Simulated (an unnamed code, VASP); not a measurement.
# TlH2: VASP beside the unnamed code

```
CELL_PARAMETERS angstrom
3.82001 0.00000 0.00000
0.00000 3.82001 0.00000
0.00000 0.00000 5.58746
ATOMIC_POSITIONS crystal
Tl 0.50000 0.00000 0.23445
Tl 0.00000 0.50000 0.76555
H 0.00000 0.00000 0.00000
H 0.50000 0.50000 0.00000
H 0.50000 0.00000 0.58341
H 0.00000 0.50000 0.41659
```

Alike in both runs: task relaxation of cell and atoms; functional PBE; k mesh 10 × 10 × 8; occupations gaussian, width 0.1 eV; no spin polarisation.

```csv
,VASP,unnamed code
version,VASP 6.6.1,unnamed code
potentials or method,"VASP PAW PBE potentials, release 64 (Tl_d, H)","scalar-relativistic, plane waves, PAW"
plane-wave cutoff (eV),600,420
valence electrons in the cell,30,30
```

```tsv
	VASP	unnamed code	unnamed code less VASP
gap on the k mesh at the Fermi level, each at its own relaxed structure (eV)	none	none	-
relaxed volume (Å³/atom)	13.70	13.68	-0.015
relaxed length of the cell vector where the two differ most in proportion (Å)	5.549	5.540	-0.0094
```

A gap of «none» marks a metal or a gap that the smearing closes.

Neither program's run includes spin-orbit coupling.

Cost of the runs:

- unnamed code: 61 s of wall time on 1 thread of an Arm Neoverse V2, started by `dft run input.yaml --threads 1 --pin off --max-ram 2560MiB --backend cpu --events-out ev --progress --plain --runs-dir out`.

Each run was timed once on a shared host, so it is rough. The unnamed code's time covers its whole relaxation, of 6 steps. The unnamed code was a development build.
